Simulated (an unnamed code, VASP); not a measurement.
## Ti in VASP and in the unnamed code

```
Ti
1.0
     0.00000    1.89551    2.00053
     1.89551    0.00000    2.00053
     1.89551    1.89551    0.00000
Ti
1
Direct
  0.00000 0.00000 0.00000
```

Change from the starting cell: normal strain along x -0.0525, normal strain along y -0.0525.

Alike in both runs: task single point; functional LDA; k mesh 20 × 20 × 20; occupations gaussian, width 0.15 eV; no spin polarisation.

|  | VASP | unnamed code |
| --- | --- | --- |
| version | VASP 6.6.1 | unnamed code |
| potentials or method | VASP PAW LDA potentials, release 64 (Ti_sv), cutoff 520 eV | scalar-relativistic, plane waves, PAW |
| valence electrons in the cell | 12 | 12 |

The unnamed code gave:

| Property | Result |
| --- | --- |
| gap on the k mesh at the Fermi level (eV) | none |
| pressure (GPa) | 15.8 |
| traceless stress, the component that is largest in VASP (GPa) | -0.91 |

**Question.** What did VASP give for the same quantities?

**Answer.** gap on the k mesh at the Fermi level (eV): none; pressure (GPa): 15.4; traceless stress, the component that is largest in VASP (GPa): -0.94.

LDA's correlation is that of Perdew and Zunger in VASP and of Perdew and Wang (1992) in the unnamed code. A gap of «none» marks a metal or a gap that the smearing closes.

Run times:

|  | VASP | unnamed code |
| --- | --- | --- |
| wall time | not given | 2.8 s |
| run on | 1 core | 1 thread |
| processor | AMD EPYC 9R45 (Zen 5) | AMD EPYC 9R45 (Zen 5) |
| launch command | `mpirun -np 1 vasp_std > vasp.out` | `dft run input.yaml --threads 1 --pin off --max-ram 2048MiB --backend cpu --events-out ev --progress --plain --runs-dir out` |

Each time is that of a single run on a shared host, so it is rough. A time includes anything else that the run computed. The unnamed code was a development build.
